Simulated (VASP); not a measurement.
# In4BiP3 (P-43m) in VASP: notebook

In4BiP3 is run at these levels: PBE; tasks: single point.

All numbers are computed with VASP 6.6.1; they aren't measurements. Logs are shortened: lines on timing, memory, paths and dates and some standing lists are left out, and cuts for length are marked.

### 1 The cell of the first run

It takes space group P-43m (No. 215, cubic). The conventional cell has a = 6.055 Å, b = 6.055 Å, c = 6.055 Å, α = 90.00°, β = 90.00°, γ = 90.00°. Within 3.4 Å of P (site symmetry -42m) lie 4 In at 2.57 Å. Within 3.4 Å of In (site symmetry 3m) lie 3 P at 2.57 Å and 1 Bi at 2.78 Å. Bi (site symmetry -43m) has 4 In at 2.78 Å within 3.7 Å.

### 2 Single point, PBE (27.74 Å³/atom)

INCAR reads:

```
ALGO     = Normal         # electronic algorithm
EDIFF    = 1E-6           # SCF threshold, eV
ENCUT    = 520            # plane-wave cutoff, eV
GGA      = PE             # functional
ISIF     = 2              # what is computed and relaxed
ISMEAR   = -1             # smearing method
LASPH    = True           # aspherical terms in the spheres
LCHARG   = False          # write CHGCAR
LREAL    = False          # projectors in reciprocal space
LWAVE    = False          # write WAVECAR
NBANDS   = 51             # bands
NELM     = 100            # most SCF steps
PREC     = Accurate       # precision mode
SIGMA    = 0.02           # smearing width, eV
```

KPOINTS reads:

```
k-points
0
Gamma
  4 4 4
```

POSCAR reads:

```
In4BiP3
1.0
    6.0546185274      0.0000000000      0.0000000000
    0.0000000000      6.0546185274      0.0000000000
    0.0000000000      0.0000000000      6.0546185274
P In Bi
3 4 1
Direct
    0.5000000000      0.0000000000      0.0000000000
    0.0000000000      0.5000000000      0.0000000000
    0.0000000000      0.0000000000      0.5000000000
    0.2350768770      0.7649231230      0.7649231230
    0.7649231230      0.2350768770      0.7649231230
    0.7649231230      0.7649231230      0.2350768770
    0.2350768770      0.2350768770      0.2350768770
    0.5000000000      0.5000000000      0.5000000000
```

Potentials or basis: VASP PAW PBE potentials, release 64 (P, In_d, Bi_d).

Launch:

```
cat potpaw_PBE.64/P/POTCAR potpaw_PBE.64/In_d/POTCAR potpaw_PBE.64/Bi_d/POTCAR > POTCAR
mpirun -np 1 vasp_std > vasp.out
```

OUTCAR:

```text
EDIFF = 1E-6
   ENCUT = 520
   GGA = PE
   ISIF = 2
   ISMEAR = -1
   LASPH = True
   LREAL = False
   NELM = 100
   PREC = Accurate

 ion  position               nearest neighbor table
   1  0.500  0.000  0.000-   4 2.57   5 2.57   6 2.57   7 2.57
   2  0.000  0.500  0.000-   4 2.57   5 2.57   6 2.57   7 2.57
   3  0.000  0.000  0.500-   4 2.57   5 2.57   6 2.57   7 2.57
   4  0.235  0.765  0.765-   1 2.57   2 2.57   3 2.57   8 2.78
   5  0.765  0.235  0.765-   1 2.57   2 2.57   3 2.57   8 2.78
   6  0.765  0.765  0.235-   1 2.57   2 2.57   3 2.57   8 2.78
   7  0.235  0.235  0.235-   1 2.57   2 2.57   3 2.57   8 2.78
   8  0.500  0.500  0.500-   4 2.78   5 2.78   6 2.78   7 2.78

  LATTYP: Found a simple cubic cell.
 ALAT       =     6.0546185274

  Lattice vectors:

 A1 = (   6.0546185274,   0.0000000000,   0.0000000000)
 A2 = (   0.0000000000,   6.0546185274,   0.0000000000)
 A3 = (   0.0000000000,   0.0000000000,   6.0546185274)

Analysis of symmetry for initial positions (statically):
=====================================================================
 Subroutine PRICEL returns:
 Original cell was already a primitive cell.

 Routine SETGRP: Setting up the symmetry group for a
 simple cubic supercell.

 Subroutine GETGRP returns: Found 24 space group operations
 (whereof 24 operations were pure point group operations)
 out of a pool of 48 trial point group operations.

The static configuration has the point symmetry T_d .

Analysis of symmetry for dynamics (positions and initial velocities):
=====================================================================
 Subroutine PRICEL returns:
 Original cell was already a primitive cell.

 Routine SETGRP: Setting up the symmetry group for a
 simple cubic supercell.

 Subroutine GETGRP returns: Found 24 space group operations
 (whereof 24 operations were pure point group operations)
 out of a pool of 48 trial point group operations.

The dynamic configuration has the point symmetry T_d .

 Subroutine INISYM returns: Found 24 space group operations
 (whereof 24 operations are pure point group operations),
 and found     1 'primitive' translations

----------------------------------------------------------------------------------------

                                     Primitive cell

  volume of cell :     221.9527

  direct lattice vectors                    reciprocal lattice vectors
     6.054618527  0.000000000  0.000000000     0.165163172  0.000000000  0.000000000
     0.000000000  6.054618527  0.000000000     0.000000000  0.165163172  0.000000000
     0.000000000  0.000000000  6.054618527     0.000000000  0.000000000  0.165163172

  length of vectors
     6.054618527  6.054618527  6.054618527     0.165163172  0.165163172  0.165163172

  position of ions in fractional coordinates (direct lattice)
     0.500000000  0.000000000  0.000000000
     0.000000000  0.500000000  0.000000000
     0.000000000  0.000000000  0.500000000
     0.235076877  0.764923123  0.764923123
     0.764923123  0.235076877  0.764923123
     0.764923123  0.764923123  0.235076877
     0.235076877  0.235076877  0.235076877
     0.500000000  0.500000000  0.500000000

  ion indices of the primitive-cell ions
   primitive index   ion index
                 1           1
                 2           2
                 3           3
                 4           4
                 5           5
                 6           6
                 7           7
                 8           8

----------------------------------------------------------------------------------------

 KPOINTS: k-points

Automatic generation of k-mesh.
 Grid dimensions read from file:
 generate k-points for:    4    4    4

 Generating k-lattice:

  Cartesian coordinates                     Fractional coordinates (reciprocal lattice)
     0.041290793  0.000000000  0.000000000     0.250000000  0.000000000  0.000000000
     0.000000000  0.041290793  0.000000000     0.000000000  0.250000000  0.000000000
     0.000000000  0.000000000  0.041290793     0.000000000  0.000000000  0.250000000

  Length of vectors
     0.041290793  0.041290793  0.041290793

  Shift w.r.t. Gamma in fractional coordinates (k-lattice)
     0.000000000  0.000000000  0.000000000

 Subroutine IBZKPT returns following result:
 ===========================================

 Found     10 irreducible k-points:

 Following reciprocal coordinates:
            Coordinates               Weight
  0.000000  0.000000  0.000000      1.000000
  0.250000  0.000000  0.000000      6.000000
  0.500000  0.000000  0.000000      3.000000
  0.250000  0.250000  0.000000     12.000000
  0.500000  0.250000  0.000000     12.000000
  0.500000  0.500000  0.000000      3.000000
  0.250000  0.250000  0.250000      8.000000
  0.500000  0.250000  0.250000     12.000000
  0.500000  0.500000  0.250000      6.000000
  0.500000  0.500000  0.500000      1.000000
[... 82 lines left out ...]
     50       9.0956      0.00000
     51       9.0956      0.00000

 k-point     2 :       0.2500    0.0000    0.0000
  band No.  band energies     occupation
      1     -16.6613      2.00000
      2     -16.6613      2.00000
      3     -16.6613      2.00000
      4     -16.6127      2.00000
      5     -16.6126      2.00000
      6      -9.3319      2.00000
[... 43 lines left out ...]
     50       9.8492      0.00000
     51       9.8492      0.00000

 k-point     3 :       0.5000    0.0000    0.0000
  band No.  band energies     occupation
      1     -16.6613      2.00000
      2     -16.6613      2.00000
      3     -16.6613      2.00000
      4     -16.6127      2.00000
      5     -16.6125      2.00000
      6      -9.3053      2.00000
[... 43 lines left out ...]
     50       9.8853      0.00000
     51      10.2833      0.00000

 k-point     4 :       0.2500    0.2500    0.0000
  band No.  band energies     occupation
      1     -16.6614      2.00000
      2     -16.6613      2.00000
      3     -16.6613      2.00000
      4     -16.6126      2.00000
      5     -16.6125      2.00000
      6      -9.3160      2.00000
[... 43 lines left out ...]
     50       9.5243      0.00000
     51      10.2766      0.00000

 k-point     5 :       0.5000    0.2500    0.0000
  band No.  band energies     occupation
      1     -16.6614      2.00000
      2     -16.6614      2.00000
      3     -16.6613      2.00000
      4     -16.6126      2.00000
      5     -16.6124      2.00000
      6      -9.2941      2.00000
[... 43 lines left out ...]
     50       9.9787      0.00000
     51       9.9848      0.00000

 k-point     6 :       0.5000    0.5000    0.0000
  band No.  band energies     occupation
      1     -16.6614      2.00000
      2     -16.6614      2.00000
      3     -16.6614      2.00000
      4     -16.6126      2.00000
      5     -16.6124      2.00000
      6      -9.2738      2.00000
[... 43 lines left out ...]
     50      10.3064      0.00000
     51      10.3143      0.00000

 k-point     7 :       0.2500    0.2500    0.2500
  band No.  band energies     occupation
      1     -16.6614      2.00000
      2     -16.6613      2.00000
      3     -16.6613      2.00000
      4     -16.6125      2.00000
      5     -16.6125      2.00000
      6      -9.3047      2.00000
[... 43 lines left out ...]
     50       9.7663      0.00000
     51      10.6071      0.00000

 k-point     8 :       0.5000    0.2500    0.2500
  band No.  band energies     occupation
      1     -16.6614      2.00000
      2     -16.6614      2.00000
      3     -16.6613      2.00000
      4     -16.6125      2.00000
      5     -16.6124      2.00000
      6      -9.2895      2.00000
[... 43 lines left out ...]
     50      10.3627      0.00000
     51      10.4743      0.00000

 k-point     9 :       0.5000    0.5000    0.2500
  band No.  band energies     occupation
      1     -16.6614      2.00000
      2     -16.6614      2.00000
      3     -16.6614      2.00000
      4     -16.6124      2.00000
      5     -16.6124      2.00000
      6      -9.2821      2.00000
[... 43 lines left out ...]
     50      10.0130      0.00000
     51      10.0375      0.00000

 k-point    10 :       0.5000    0.5000    0.5000
  band No.  band energies     occupation
      1     -16.6614      2.00000
      2     -16.6614      2.00000
      3     -16.6614      2.00000
      4     -16.6123      2.00000
      5     -16.6123      2.00000
      6      -9.2895      2.00000
[... 43 lines left out ...]
     50       9.6768      0.00000
     51       9.6769      0.00000

------------------------ aborting loop because EDIFF is reached ----------------------------------------

  FORCE on cell =-STRESS in cart. coord.  units (eV):
  Direction    XX          YY          ZZ          XY          YZ          ZX
  --------------------------------------------------------------------------------------
  -------------------------------------------------------------------------------------
  Total        4.7825537      4.7825537      4.7825537     -0.0000000      0.0000000      0.0000000
  in kB       34.5231237     34.5231237     34.5231237     -0.0000000      0.0000000      0.0000000
  external PRESSURE =      34.5231237 kB  Pullay stress =       0.0000000 kB

 VOLUME and BASIS-vectors are now :
 -----------------------------------------------------------------------------
  energy-cutoff  :      520.00
  volume of cell :      221.95
      direct lattice vectors                 reciprocal lattice vectors
     6.054618527  0.000000000  0.000000000     0.165163172  0.000000000  0.000000000
     0.000000000  6.054618527  0.000000000     0.000000000  0.165163172  0.000000000
     0.000000000  0.000000000  6.054618527     0.000000000  0.000000000  0.165163172

 POSITION                                       TOTAL-FORCE (eV/Angst)
 -----------------------------------------------------------------------------------
      3.02731      0.00000      0.00000         0.000000      0.000000      0.000000
      0.00000      3.02731      0.00000         0.000000      0.000000      0.000000
      0.00000      0.00000      3.02731         0.000000      0.000000     -0.000000
      1.42330      4.63132      4.63132        -0.039293      0.039293      0.039293
      4.63132      1.42330      4.63132         0.039293     -0.039293      0.039293
      4.63132      4.63132      1.42330         0.039293      0.039293     -0.039293
      1.42330      1.42330      1.42330        -0.039293     -0.039293     -0.039293
      3.02731      3.02731      3.02731         0.000000      0.000000      0.000000
 -----------------------------------------------------------------------------------
    total drift:                                0.000000      0.000000     -0.000000

  FREE ENERGIE OF THE ION-ELECTRON SYSTEM (eV)
  ---------------------------------------------------
  free  energy   TOTEN  =       -30.9407277252 eV

  energy  without entropy=      -30.9395340218  energy(sigma->0) =      -30.94013087
```

Run time: 78 s. Hardware: 1 thread of Intel Xeon 8481C, shared host; peak memory 0.38 GiB.

What came out:

* Free energy: -30.9407 eV
* Pressure: 3.5 GPa
* Largest force: 0.068 eV/Å
* Band gap on the k mesh: zero (filled and empty bands touch)

Forces on the atoms (eV/Å):
```
P    0.000  0.000  0.000
P    0.000  0.000  0.000
P    0.000  0.000  0.000
In  -0.039  0.039  0.039
In   0.039 -0.039  0.039
In   0.039  0.039 -0.039
In  -0.039 -0.039 -0.039
Bi   0.000  0.000  0.000
```

Levels at points of the mesh, in eV from the Fermi level:
```csv
k point,band 37,band 38,band 39,band 40,band 41,band 42,band 43,band 44,band 45,band 46
"(0.00, 0.00, 0.00)",-2.40,-2.40,-0.34,-0.01,-0.01,-0.01,0.99,1.73,1.73,1.77
"(0.50, 0.00, 0.00)",-2.73,-1.91,-1.91,-1.11,-1.11,1.78,1.87,2.52,2.82,3.80
"(0.50, 0.50, 0.00)",-2.60,-1.79,-1.38,-0.76,-0.76,2.09,2.09,2.62,2.84,3.76
"(0.50, 0.50, 0.50)",-1.37,-1.37,-0.48,-0.48,-0.48,0.74,0.74,0.74,1.18,4.13
```

Caveat: the cell stands under pressure; spin-orbit coupling is left out, which moves the levels of the heavy elements.

### 3 Single point, PBE

This run uses another cell than the first one, of 28.61 Å³/atom.

INCAR reads:

```
SYSTEM = In4BiP3
PREC = Accurate
ENCUT = 520
EDIFF = 1E-7
ISMEAR = -1
SIGMA = 0.02
LREAL = .FALSE.
LASPH = .TRUE.
NELM = 100
ALGO = Normal
ISIF = 2
LWAVE = .FALSE.
LCHARG = .FALSE.
GGA = PE
NBANDS = 51
```

KPOINTS reads:

```
Automatic mesh
0
G
  4 4 4
  0 0 0
```

POSCAR reads:

```
In4BiP3
1.0
    6.1167678364      0.0000000000      0.0000000000
    0.0000000000      6.1167678364      0.0000000000
    0.0000000000      0.0000000000      6.1167678364
P In Bi
3 4 1
Direct
    0.5000000000      0.0000000000      0.0000000000
    0.0000000000      0.5000000000      0.0000000000
    0.0000000000      0.0000000000      0.5000000000
    0.2352676136      0.7647323864      0.7647323864
    0.7647323864      0.2352676136      0.7647323864
    0.7647323864      0.7647323864      0.2352676136
    0.2352676136      0.2352676136      0.2352676136
    0.5000000000      0.5000000000      0.5000000000
```

Potentials or basis: VASP PAW PBE potentials, release 64 (P, In_d, Bi_d).

Launch:

```
cat potpaw_PBE.64/P/POTCAR potpaw_PBE.64/In_d/POTCAR potpaw_PBE.64/Bi_d/POTCAR > POTCAR
mpirun -np 1 vasp_std > vasp.out
```

Wall time 96 s (1 thread of Intel Xeon 8481C, shared host); peak memory 0.38 GiB.

Results (log left out):

```yaml
Free_energy: -31.0506 eV
Pressure: 1.6 GPa
Largest_force: 0.052 eV/Å
Band_gap_on_the_k_mesh: zero (filled and empty bands touch)
```

Forces on the atoms (eV/Å):
```
P    0.000  0.000  0.000
P    0.000  0.000  0.000
P    0.000  0.000  0.000
In  -0.030  0.030  0.030
In   0.030 -0.030  0.030
In   0.030  0.030 -0.030
In  -0.030 -0.030 -0.030
Bi   0.000  0.000  0.000
```

Levels at points of the mesh, in eV from the Fermi level:
```tsv
k point	band 37	band 38	band 39	band 40	band 41	band 42	band 43	band 44	band 45	band 46
(0.00, 0.00, 0.00)	-2.30	-2.30	-0.45	-0.01	-0.01	-0.01	1.02	1.78	1.78	1.78
(0.50, 0.00, 0.00)	-2.63	-1.83	-1.83	-1.05	-1.05	1.78	1.89	2.47	2.76	3.69
(0.50, 0.50, 0.00)	-2.50	-1.72	-1.32	-0.73	-0.73	2.04	2.04	2.52	2.75	3.75
(0.50, 0.50, 0.50)	-1.31	-1.31	-0.45	-0.45	-0.45	0.69	0.69	0.69	1.11	4.14
```

Caveat: spin-orbit coupling is left out, which moves the levels of the heavy elements.

### 4 Single point, PBE (28.63 Å³/atom)

This run uses another cell than the first one, of 28.63 Å³/atom.

INCAR reads:

```
  PREC = Accurate
  ENCUT = 520
  EDIFF = 1E-6
  ISMEAR = -1
  SIGMA = 0.02
  LREAL = F
  LASPH = T
  NELM = 100
  ALGO = Normal
  ISIF = 2
  LWAVE = F
  LCHARG = F
  GGA = PE
  NBANDS = 51
```

KPOINTS reads:

```
regular mesh
0
Gamma
  4 4 4
```

POSCAR reads:

```
In4BiP3
1.0
    6.1183560379      0.0000000000      0.0000000000
    0.0000000000      6.1183560379      0.0000000000
    0.0000000000      0.0000000000      6.1183560379
P In Bi
3 4 1
Direct
    0.5000000000      0.0000000000      0.0000000000
    0.0000000000      0.5000000000      0.0000000000
    0.0000000000      0.0000000000      0.5000000000
    0.2350768770      0.7649231230      0.7649231230
    0.7649231230      0.2350768770      0.7649231230
    0.7649231230      0.7649231230      0.2350768770
    0.2350768770      0.2350768770      0.2350768770
    0.5000000000      0.5000000000      0.5000000000
```

Launch:

```
cat potpaw_PBE.64/P/POTCAR potpaw_PBE.64/In_d/POTCAR potpaw_PBE.64/Bi_d/POTCAR > POTCAR
mpirun -np 1 vasp_std > vasp.out
```

Wall time 98 s (1 thread of Intel Xeon 8481C, shared host); peak memory 0.38 GiB.

It converged, with:

* Free energy: -31.0528 eV
* Pressure: 1.6 GPa
* Largest force: 0.026 eV/Å
* Band gap on the k mesh: zero (filled and empty bands touch)

Forces on the atoms (eV/Å):
```
P    0.000  0.000  0.000
P    0.000  0.000  0.000
P    0.000  0.000  0.000
In  -0.015  0.015  0.015
In   0.015 -0.015  0.015
In   0.015  0.015 -0.015
In  -0.015 -0.015 -0.015
Bi   0.000  0.000  0.000
```

Levels at points of the mesh, in eV from the Fermi level:
```csv
k point,band 39,band 40,band 41,band 42,band 43,band 44
"(0.00, 0.00, 0.00)",-0.46,-0.01,-0.01,-0.01,1.01,1.77
"(0.50, 0.00, 0.00)",-1.83,-1.05,-1.05,1.78,1.88,2.47
"(0.50, 0.50, 0.00)",-1.32,-0.72,-0.72,2.03,2.03,2.52
"(0.50, 0.50, 0.50)",-0.45,-0.45,-0.45,0.68,0.68,0.68
```

Caveat: spin-orbit coupling is left out, which moves the levels of the heavy elements.

### 5 Single point, PBE

This run uses another cell than the first one, of 29.51 Å³/atom.

INCAR reads:

```
SYSTEM = In4BiP3
  PREC = Accurate
  ENCUT = 520
  EDIFF = 1E-6
  ISMEAR = -1
  SIGMA = 0.02
  LREAL = .FALSE.
  LASPH = .TRUE.
  NELM = 80
  ALGO = Normal
  ISIF = 2
  LWAVE = .FALSE.
  LCHARG = .FALSE.
  GGA = PE
  NBANDS = 51
```

KPOINTS reads:

```
Automatic mesh
0
G
  4 4 4
  0 0 0
```

POSCAR, as its differences from that of step 4:

```diff
@@ -2,5 +2,5 @@
 1.0
-    6.1183560379      0.0000000000      0.0000000000
-    0.0000000000      6.1183560379      0.0000000000
-    0.0000000000      0.0000000000      6.1183560379
+    6.1807925547      0.0000000000      0.0000000000
+    0.0000000000      6.1807925547      0.0000000000
+    0.0000000000      0.0000000000      6.1807925547
 P In Bi
```

Launch:

```
cat potpaw_PBE.64/P/POTCAR potpaw_PBE.64/In_d/POTCAR potpaw_PBE.64/Bi_d/POTCAR > POTCAR
mpirun -np 1 vasp_std > vasp.out
```

Wall time 2.1 min (1 thread of Intel Xeon 8481C, shared host); peak memory 0.38 GiB.

The run converged. Its results:

```yaml
Free_energy: -31.0873 eV
Pressure: 0.0 GPa
Largest_force: 0.009 eV/Å
Band_gap_on_the_k_mesh: zero (filled and empty bands touch)
```

Forces in eV/Å, atoms in the order of the input:
```
P    0.000  0.000  0.000
P    0.000  0.000  0.000
P    0.000  0.000  0.000
In   0.005 -0.005 -0.005
In  -0.005  0.005 -0.005
In  -0.005 -0.005  0.005
In   0.005  0.005  0.005
Bi   0.000  0.000  0.000
```

Levels at points of the mesh, in eV from the Fermi level:
```tsv
k point	band 38	band 39	band 40	band 41	band 42	band 43	band 44	band 45
(0.00, 0.00, 0.00)	-2.21	-0.58	-0.01	-0.01	-0.01	1.03	1.77	1.77
(0.50, 0.00, 0.00)	-1.76	-1.76	-1.00	-1.00	1.76	1.89	2.42	2.70
(0.50, 0.50, 0.00)	-1.66	-1.27	-0.69	-0.69	1.97	1.97	2.42	2.66
(0.50, 0.50, 0.50)	-1.26	-0.43	-0.43	-0.43	0.63	0.63	0.63	1.03
```

Caveat: spin-orbit coupling is left out, which moves the levels of the heavy elements.

### 6 Summary

```csv
cell,gap on the mesh (eV),pressure (GPa),largest force (eV/Å)
"a = 6.055 Å, 8 atoms, atomic positions A",none,3.5,0.07
"a = 6.117 Å, 8 atoms, atomic positions B",none,1.6,0.05
"a = 6.118 Å, 8 atoms, atomic positions A",none,1.6,0.03
"a = 6.181 Å, 8 atoms, atomic positions A",none,0.0,0.01
```

Alike in all rows: task single point; level PBE; potentials or basis VASP PAW PBE potentials, release 64 (P, In_d, Bi_d); no spin polarisation; k mesh 4 × 4 × 4; cutoff (eV) 520; smearing fermi-dirac 0.02 eV.

Caveats: spin-orbit coupling is left out, which moves the levels of the heavy elements; the cell stands under pressure (at least some runs).

Absolute energies hang on the potentials; compare differences alone.
